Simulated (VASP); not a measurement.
Write the native input for VASP 6.6.1 that does the following.

```yaml
Task: single point
Functional: PBE
Dispersion: D3(BJ)
Potentials_or_basis: VASP PAW PBE potentials, release 64 (I, Mg)
Cutoff: 520 eV
k_mesh: 12 × 12 × 1
Occupations: gaussian, width 0.04 eV
Spin: no spin polarisation
Dipole_correction: yes
Further_INCAR_settings: ALGO = Normal; EDIFF = 1e-06; NBANDS = 15; NELMDL = -8
```

The structure of MgI2 lies in POSCAR:

```
MgI2
1.0
    4.1313930608      0.0000000000      0.0000000000
   -2.0656965304      3.5778913437      0.0000000000
    0.0000000000      0.0000000000     28.6200000000
I Mg
2 1
Direct
    0.3333333333      0.6666666667      0.2638513530
    0.6666666667      0.3333333333      0.3811290713
    0.0000000000      0.0000000000      0.3225564408
```

These files were run (other wordings do the same):

INCAR

```
PREC = Accurate ; ENCUT = 520
EDIFF = 1E-6 ; ISMEAR = 0
SIGMA = 0.04 ; LREAL = F
LASPH = T ; NELM = 120
ALGO = Normal ; ISIF = 2
LWAVE = F ; LCHARG = F
LDIPOL = T ; IDIPOL = 3
DIPOL = 0.5 0.5 0.323 ; GGA = PE
IVDW = 12 ; NBANDS = 15
GGA_COMPAT = F ; NELMDL = -8
```

KPOINTS

```
regular mesh
0
Gamma
  12 12 1
```

Potentials or basis: VASP PAW PBE potentials, release 64 (I, Mg).

The run is started by

```bash
$ cat potpaw_PBE.64/I/POTCAR potpaw_PBE.64/Mg/POTCAR > POTCAR
$ mpirun -np 1 vasp_std > vasp.out
```

Results of the run:

* Largest force: 0.016 eV/Å
* Band gap on the k mesh: 3.63 eV (least direct gap 4.08 eV)
* Dispersion energy per atom: -0.235 eV

Caveat: spin-orbit coupling is left out, which moves the levels of the heavy elements.

Wall time 4.4 min on 1 thread of Intel(R) Xeon(R) Processor (Emerald Rapids) (shared host), peak memory 0.57 GiB.
